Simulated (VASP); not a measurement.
## K9P4Au2 (a cell with a defect): single point with PBE

The system is K9P4Au2 (a cell with a defect).

```
CELL_PARAMETERS angstrom
5.76910 0.00000 0.00000
-2.88455 4.99618 0.00000
0.00000 0.00000 19.08860
ATOMIC_POSITIONS crystal
K 0.96049 0.98367 0.87165
K 0.12189 0.95633 0.65722
K 0.37653 0.66719 0.82095
K 0.11868 0.01871 0.36161
K 0.49365 0.64209 0.53448
K 0.72730 0.41326 0.20971
K 0.76013 0.22591 0.43879
K 0.62760 0.25413 0.03515
K 0.97334 0.00222 0.15571
P 0.26200 0.64129 0.11981
P 0.76006 0.23088 0.61536
P 0.74382 0.38285 0.86074
P 0.43939 0.63156 0.35699
Au 0.74223 0.27179 0.74164
Au 0.40022 0.81971 0.23713
```

```
Program                : VASP 6.6.1
Task                   : single point
Functional             : PBE
Potentials or basis    : VASP PAW PBE potentials, release 64 (K_sv, P, Au)
Cutoff                 : 400 eV
k mesh                 : 2 × 2 × 1
Occupations            : fermi-dirac, width 0.05 eV
Spin                   : no spin polarisation
Dipole correction      : no
Charge                 : -1
Further INCAR settings : ALGO = Normal; EDIFF = 1e-06; NBANDS = 74; NELECT = 124.0
```

The largest force is 1.784 eV/Å.

Forces on the atoms (eV/Å):
```
K    0.615  0.404  0.263
K   -0.037 -0.142  0.008
K   -0.223 -0.136 -0.224
K    0.193 -0.552 -0.244
K   -0.114 -0.277  0.451
K   -0.399  0.190  0.629
K   -0.176  0.475  0.019
K   -0.054  0.098 -0.429
K    0.091  0.217 -0.253
P    0.154  0.590 -0.115
P   -0.023  0.142 -0.125
P   -0.345 -0.478  0.257
P   -0.157  0.877 -0.224
Au   0.029  0.211 -0.613
Au   0.445 -1.620  0.600
```

Levels at points of the mesh, in eV from the Fermi level:
```csv
k point,band 60,band 61,band 62,band 63,band 64,band 65
"(0.00, 0.00, 0.00)",-0.50,-0.15,-0.13,0.02,0.91,1.29
"(0.50, 0.00, 0.00)",-0.75,-0.40,-0.11,0.84,1.07,1.40
"(0.00, 0.50, 0.00)",-0.57,-0.37,-0.11,0.72,1.20,1.38
"(0.50, 0.50, 0.00)",-0.72,-0.41,-0.11,0.83,1.18,1.46
```

It took 7.3 min on 1 thread of Intel Xeon 8259CL (shared host), peak memory 0.52 GiB.

Caveat: the k points lie up to 0.63 Å⁻¹ apart; the cell carries a net charge on a neutralising background, which shifts energy and pressure; the cell is charged against a uniform background, so pressure and absolute levels hang on convention; spin-orbit coupling is left out, which moves the levels of the heavy elements.
